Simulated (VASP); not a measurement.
Write the native input for VASP 6.6.1 that does the following.

| Property | Result |
| --- | --- |
| Task | single point |
| Functional | PBE |
| Potentials or basis | VASP PAW PBE potentials, release 64 (Tl_d, Si) |
| Cutoff | 520 eV |
| k mesh | 12 × 12 × 12 |
| Occupations | gaussian, width 0.1 eV |
| Spin | no spin polarisation |
| Dipole correction | no |
| Further INCAR settings | ALGO = Normal; EDIFF = 1e-06; NBANDS = 27 |

The structure of Tl2Si3 lies in POSCAR:

```
Tl2Si3
1.0
    1.8903462604      1.0913919223      9.6183621982
   -1.8903462604      1.0913919223      9.6183621982
    0.0000000000     -2.1827838446      9.6183621982
Tl Si
2 3
Direct
    0.4046603694      0.4046603694      0.4046603694
    0.5953396306      0.5953396306      0.5953396306
    0.0000000000      0.0000000000      0.0000000000
    0.1816719850      0.1816719850      0.1816719850
    0.8183280150      0.8183280150      0.8183280150
```

One way to write it, as run:

INCAR

```
SYSTEM = Tl2Si3
  PREC = Accurate
  ENCUT = 520
  EDIFF = 1E-6
  ISMEAR = 0
  SIGMA = 0.1
  LREAL = .False.
  LASPH = .True.
  NELM = 80
  ALGO = Normal
  ISIF = 2
  LWAVE = .False.
  LCHARG = .False.
  GGA = PE
  NBANDS = 27
```

KPOINTS

```
regular mesh
0
Gamma
  12 12 12
  0 0 0
```

Potentials or basis: VASP PAW PBE potentials, release 64 (Tl_d, Si).

The run is started by

```console
$ cat potpaw_PBE.64/Tl_d/POTCAR potpaw_PBE.64/Si/POTCAR > POTCAR
$ mpirun -np 1 vasp_std > vasp.out
```

Results of the run:

```
Pressure               : -0.1 GPa
Largest force          : 0.015 eV/Å
Band gap on the k mesh : zero (bands 19 and 20 overlap by 3.63 eV)
```

Caveat: spin-orbit coupling is left out, which moves the levels of the heavy elements.

It took 75 min on 1 thread of Intel Xeon 8259CL (shared host), peak memory 1.3 GiB.
